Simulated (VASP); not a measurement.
A run of VASP 6.6.1 is set up as follows.

Contents of INCAR:

```
PREC = Accurate
ENCUT = 500
EDIFF = 1E-6
ISMEAR = -1
SIGMA = 0.05
LREAL = False
LASPH = True
NELM = 120
ALGO = Normal
ISIF = 2
LWAVE = False
LCHARG = False
GGA = PS
NBANDS = 10
GGA_COMPAT = False
```

KPOINTS

```
regular mesh
0
Gamma
  17 17 17
```

File POSCAR:

```
Na
1.0
    0.0000000000      1.9662593468      1.9662593468
    1.9662593468      0.0000000000      1.9662593468
    1.9662593468      1.9662593468      0.0000000000
Na
1
Direct
    0.0000000000      0.0000000000      0.0000000000
```

Potentials or basis: VASP PAW PBE potentials, release 64 (Na_pv).

The run is started by

```bash
$ cat potpaw_PBE.64/Na_pv/POTCAR > POTCAR
$ mpirun -np 1 vasp_std > vasp.out
```

**Question.** What does it give for the pressure?

**Answer.** 34.9 GPa.

**Question.** What does it give for the band gap on the k mesh?

**Answer.** Zero (an odd number of electrons rules out a gap without spin polarisation).

Caveat: the cell stands under pressure; the PAW data sets were made with another functional, which shifts forces and pressure a little.

Timing: the PBEsol single point behind this took 15 s (wall time) on one MPI rank of Intel Xeon 8481C. The host was shared with other jobs.
